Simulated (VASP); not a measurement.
Write the native input for VASP 6.6.1 that does the following.

- Task: single point
- Functional: PBE
- Potentials or basis: VASP PAW PBE potentials, release 64 (Cs_sv, B, N)
- Cutoff: 600 eV
- k mesh: 4 × 4 × 2
- Occupations: gaussian, width 0.1 eV
- Spin: collinear spin, ferromagnetic start
- Starting moments: [0.0, 0.0, 0.0, 1.0, 1.0] μB
- Dipole correction: no
- Further INCAR settings: ALGO = Normal; EDIFF = 1e-06; NBANDS = 28

The structure of Cs2BN2 lies in POSCAR:

```
Cs2BN2
1.0
    4.3004892441      0.0000000000      0.0000000000
    0.0000000000      4.3004892441      0.0000000000
    0.0000000000      0.0000000000      8.7295458813
Cs B N
2 1 2
Direct
    0.0000000000      0.0000000000      0.7311667469
    0.0000000000      0.0000000000      0.2688332531
    0.5000000000      0.5000000000      0.5000000000
    0.5000000000      0.5000000000      0.3454149575
    0.5000000000      0.5000000000      0.6545850425
```

The cell was generated, and may not be a known phase.

One way to write it, as run:

INCAR

```
PREC = Accurate
ENCUT = 600
EDIFF = 1E-6
ISMEAR = 0
SIGMA = 0.1
LREAL = F
LASPH = T
NELM = 200
ALGO = Normal
ISIF = 2
LWAVE = F
LCHARG = T
ISPIN = 2
MAGMOM = 0 0 0 1 1
LORBIT = 11
GGA = PE
LELF = T
LVHAR = T
NBANDS = 28
GGA_COMPAT = F
```

KPOINTS

```
regular mesh
0
Gamma
  4 4 2
```

Potentials or basis: VASP PAW PBE potentials, release 64 (Cs_sv, B, N).

The run is started by

```sh
$ cat potpaw_PBE.64/Cs_sv/POTCAR potpaw_PBE.64/B/POTCAR potpaw_PBE.64/N/POTCAR > POTCAR
$ mpirun -np 1 vasp_std > vasp.out
```

Results of the run:

```json
{
  "Pressure": "0.1 GPa",
  "Largest force": "0.010 eV/Å",
  "Band gap on the k mesh": "zero (filled and empty bands overlap)",
  "Net moment": "1.00 μB per cell",
  "Site moments": "Cs +0.02; B -0.06; N +0.35 μB",
  "Valence electrons inside the program's atomic spheres": "Cs 6.57; B 2.27; N 3.68"
}
```

Caveat: the k points lie up to 0.37 Å⁻¹ apart, too coarse for converged energies and pressures of a metal; spin-orbit coupling is left out, which moves the levels of the heavy elements.

Wall time 65 s on 1 thread of Intel(R) Xeon(R) 6975P-C (Granite Rapids), with other jobs on the host, peak memory 0.41 GiB.
